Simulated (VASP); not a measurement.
A run of VASP 6.6.1:

File INCAR:

```
SYSTEM = SnTe2
PREC = Accurate ; ENCUT = 500
EDIFF = 1E-6 ; ISMEAR = -1
SIGMA = 0.02 ; LREAL = .False.
LASPH = .True. ; NELM = 120
ALGO = Normal ; ISIF = 2
LWAVE = .False. ; LCHARG = .False.
GGA = PE ; NBANDS = 20
GGA_COMPAT = .False.
```

Contents of KPOINTS:

```
Automatic mesh
0
Gamma
  6 6 6
  0 0 0
```

POSCAR

```
SnTe2
1.0
    2.0883103871      1.2056865642      6.2909642669
   -2.0883103871      1.2056865642      6.2909642669
    0.0000000000     -2.4113731283      6.2909642669
Sn Te
1 2
Direct
    0.0000000000      0.0000000000      0.0000000000
    0.2413664389      0.2413664389      0.2413664389
    0.7586335611      0.7586335611      0.7586335611
```

Potentials or basis: VASP PAW PBE potentials, release 64 (Sn_d, Te).

Command:

```console
$ cat potpaw_PBE.64/Sn_d/POTCAR potpaw_PBE.64/Te/POTCAR > POTCAR
$ mpirun -np 1 vasp_std > vasp.out
```

Hardware: 1 thread of Intel Xeon 8481C, with other jobs on the host.

Task: Estimate the wall time of this run.

Result: Wall time 120 s on 1 thread of Intel Xeon 8481C, with other jobs on the host, peak memory 0.36 GiB. Counts: scf iterations 12, k points 32.
